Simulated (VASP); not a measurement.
Here is a VASP 6.6.1 calculation.

The input INCAR:

```
PREC     = Accurate       # precision mode
ENCUT    = 420            # plane-wave cutoff, eV
EDIFF    = 1E-6           # SCF threshold, eV
ISMEAR   = 0              # smearing method
SIGMA    = 0.04           # smearing width, eV
LREAL    = False          # projectors in reciprocal space
LASPH    = True           # aspherical terms in the spheres
NELM     = 120            # most SCF steps
ALGO     = Normal         # electronic algorithm
ISIF     = 2              # what is computed and relaxed
LWAVE    = False          # write WAVECAR
LCHARG   = False          # write CHGCAR
LDIPOL   = True         
IDIPOL   = 3            
DIPOL    = 0.5 0.5 0.331
GGA      = PE             # functional
IVDW     = 12             # dispersion correction
NBANDS   = 11             # bands
GGA_COMPAT= False        
NELMDL   = -8
```

KPOINTS

```
Automatic mesh
0
Gamma
  12 12 1
```

File POSCAR:

```
BAs
1.0
    3.2603121739      0.0000000000      0.0000000000
   -1.6301560870      2.8235131669      0.0000000000
    0.0000000000      0.0000000000     22.7800000000
B As
1 1
Direct
    0.3333333333      0.6666666667      0.3307217744
    0.6666666667      0.3333333333      0.3318222710
```

Potentials or basis: VASP PAW PBE potentials, release 64 (B, As).

Run with:

```bash
$ cat potpaw_PBE.64/B/POTCAR potpaw_PBE.64/As/POTCAR > POTCAR
$ mpirun -np 1 vasp_std > vasp.out
```

(1) Predict the band gap on the k mesh.

(2) Predict the largest force.

(3) Estimate the dispersion energy per atom.

Answers

(1) 0.66 eV.

(2) 0.013 eV/Å.

(3) -0.141 eV.

Caveat: semilocal functionals underestimate gaps, and a narrow one can read as zero.

Timing: the PBE+D3(BJ) single point behind this (2 atoms in its input) needed 65 s on one MPI rank of Intel Xeon 8259CL. The host was shared, so the time is rough.
